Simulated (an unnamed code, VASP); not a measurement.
Two plane-wave programs on Be2S5

```
Be S
1.0
     6.94177    0.00000    0.00000
    -3.47088    6.01175    0.00000
     0.00000    0.00000    8.20564
Be S
4 10
Direct
  0.00000 0.00000 0.99601
  0.49949 0.50051 0.98780
  0.00103 0.50051 0.98780
  0.49949 0.99897 0.98780
  0.16629 0.83371 0.00162
  0.16629 0.33259 0.00162
  0.66741 0.83371 0.00162
  0.66667 0.33333 0.98951
  0.48955 0.51045 0.59166
  0.17729 0.35459 0.48375
  0.02090 0.51045 0.59166
  0.48955 0.97910 0.59166
  0.17729 0.82271 0.48375
  0.64541 0.82271 0.48375
```

Alike in both runs: functional PBE; k mesh 3 × 3 × 3; occupations gaussian, width 0.2 eV; no spin polarisation.

The unnamed code relaxed the structure, and its values are those at the end. VASP's run is a single point on that final structure, the one shown.

|  | VASP | unnamed code |
| --- | --- | --- |
| version | VASP 6.6.1 | unnamed code |
| potentials or method | VASP PAW PBE potentials, release 64 (Be, S) | scalar-relativistic, plane waves, PAW |
| plane-wave cutoff (eV) | 520 | 420 |
| valence electrons in the cell | 68 | 68 |

The unnamed code gave:

```
gap on the k mesh at the Fermi level (eV) : 1.94
least direct gap on the mesh (eV)         : 2.21
pressure (GPa)                            : 0.3
rms of the force components (eV/Å)        : 0.003
```

**Question.** Estimate VASP's values.

**Answer.** gap on the k mesh at the Fermi level (eV): 1.99; least direct gap on the mesh (eV): 2.26; pressure (GPa): 0.0; rms of the force components (eV/Å): 0.053.

How long it took:

- unnamed code: 36 s of wall time on 1 thread of an AMD EPYC 9R45 (Zen 5), started by `dft run input.yaml --threads 1 --pin off --max-ram 2560MiB --backend cpu --events-out ev --progress --plain --runs-dir out`.

Each time is that of a single run on a host shared with other jobs, which can slow it. The unnamed code's time covers its whole relaxation, of 12 steps. The unnamed code was a development build.
